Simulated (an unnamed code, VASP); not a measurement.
ReMo7S16: VASP beside the unnamed code

```xyz
24
Lattice="6.3380 0.0000 0.0000 -3.1690 5.4889 0.0000 0.0000 0.0000 12.3240" Properties=species:S:1:pos:R:3 pbc="T T T"
Re    0.0000    1.8296    3.0810
Mo   -1.5932    4.5690    3.0810
Mo    3.1690    1.8397    3.0810
Mo    1.5932    4.5690    3.0810
Mo    1.5844    0.9148    9.2430
Mo    0.0000    3.6592    9.2430
Mo    4.7535    0.9148    9.2430
Mo    3.1690    3.6592    9.2430
S     0.0000    1.8296    7.6915
S    -1.5843    4.5742    7.6912
S     3.1690    1.8293    7.6912
S     1.5843    4.5742    7.6912
S     1.5733    0.9213    1.5413
S     0.0000    3.6463    1.5413
S     4.7647    0.9213    1.5413
S     3.1690    3.6592    1.5221
S     0.0000    1.8296   10.7945
S    -1.5843    4.5742   10.7948
S     3.1690    1.8293   10.7948
S     1.5843    4.5742   10.7948
S     1.5733    0.9213    4.6207
S     0.0000    3.6463    4.6207
S     4.7647    0.9213    4.6207
S     3.1690    3.6592    4.6399
```

Alike in both runs: task single point; functional PBEsol; k mesh 3 × 3 × 2; occupations gaussian, width 0.05 eV; collinear spin.

```csv
,VASP,unnamed code
version,VASP 6.6.1,unnamed code
potentials or method,"VASP PAW PBE potentials, release 64 (Re, Mo_sv, S)","scalar-relativistic, plane waves, PAW"
plane-wave cutoff (eV),520,420
valence electrons in the cell,201,209
```

The unnamed code gave:

- gap on the k mesh at the Fermi level (eV): none
- pressure (GPa): -1.7
- traceless stress, the component that is largest in VASP (GPa): 1.78
- rms of the force components (eV/Å): 0.007
- net moment per atom (μB): 0.00

Question: What did VASP give for the same quantities?

Answer: gap on the k mesh at the Fermi level (eV): none; pressure (GPa): -1.6; traceless stress, the component that is largest in VASP (GPa): 1.78; rms of the force components (eV/Å): 0.012; net moment per atom (μB): 0.00.

VASP's potentials were made for PBE, not for PBEsol. Atom by atom the forces differ by 0.014 eV/Å (rms over components). A gap of «none» marks a metal or a gap that the smearing closes. VASP's potentials hold 201 valence electrons a cell and the unnamed code's 209, so a difference there can come from the potentials and not from the codes. The unnamed code's warnings: seeded moment not kept.

The k mesh is coarse, so the values compare programs but aren't converged. Neither program's run includes spin-orbit coupling.

Time and hardware:

- unnamed code: 9 s of wall time on 8 threads of an Intel Xeon 6975P-C (Granite Rapids), started by `dft run input.yaml --threads 8 --pin off --max-ram 16384MiB --backend cpu --events-out ev --progress --plain --runs-dir out`.

Each run was timed once on a host shared with other jobs, which can slow it. A run may also have computed things that aren't shown. The unnamed code was a development build. These times show the scale of the cost.
